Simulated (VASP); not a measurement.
A run of VASP 6.6.1 is set up as follows.

The input INCAR:

```
PREC     = Accurate       # precision mode
ENCUT    = 500            # plane-wave cutoff, eV
EDIFF    = 1E-6           # SCF threshold, eV
ISMEAR   = 0              # smearing method
SIGMA    = 0.15           # smearing width, eV
LREAL    = F              # projectors in reciprocal space
LASPH    = T              # aspherical terms in the spheres
NELM     = 200            # most SCF steps
ALGO     = Normal         # electronic algorithm
ISIF     = 2              # what is computed and relaxed
LWAVE    = F              # write WAVECAR
LCHARG   = F              # write CHGCAR
ISPIN    = 2              # spin polarisation
MAGMOM   = 0.875 0.875    # initial moments
LORBIT   = 11             # projections on sites
NUPDOWN  = 1.75           # fixed moment
LMAXMIX  = 4              # l up to which the mixer works
GGA      = PE             # functional
NBANDS   = 26             # bands
GGA_COMPAT= F
```

The input KPOINTS:

```
regular mesh
0
Gamma
  21 21 12
```

The input POSCAR:

```
Rh
1.0
    2.7782838484      0.0000000000      0.0000000000
   -1.3891419242      2.4060643917      0.0000000000
    0.0000000000      0.0000000000      4.4710857021
Rh
2
Direct
    0.6666666667      0.3333333333      0.7500000000
    0.3333333333      0.6666666667      0.2500000000
```

Potentials or basis: VASP PAW PBE potentials, release 64 (Rh_pv).

Command:

```sh
$ cat potpaw_PBE.64/Rh_pv/POTCAR > POTCAR
$ mpirun -np 1 vasp_std > vasp.out
```

(1) What does it give for the pressure?

## Answers

(1) -8.7 GPa.

Caveat: the cell stands under tension; the total moment is fixed, so each spin has its own Fermi level and the state may be an excited one.

A run of the PBE single point behind this (2 atoms in its input) took 3.6 min of wall time on one MPI rank of Intel Xeon Platinum 8488C (Sapphire Rapids). The host was shared with other jobs.
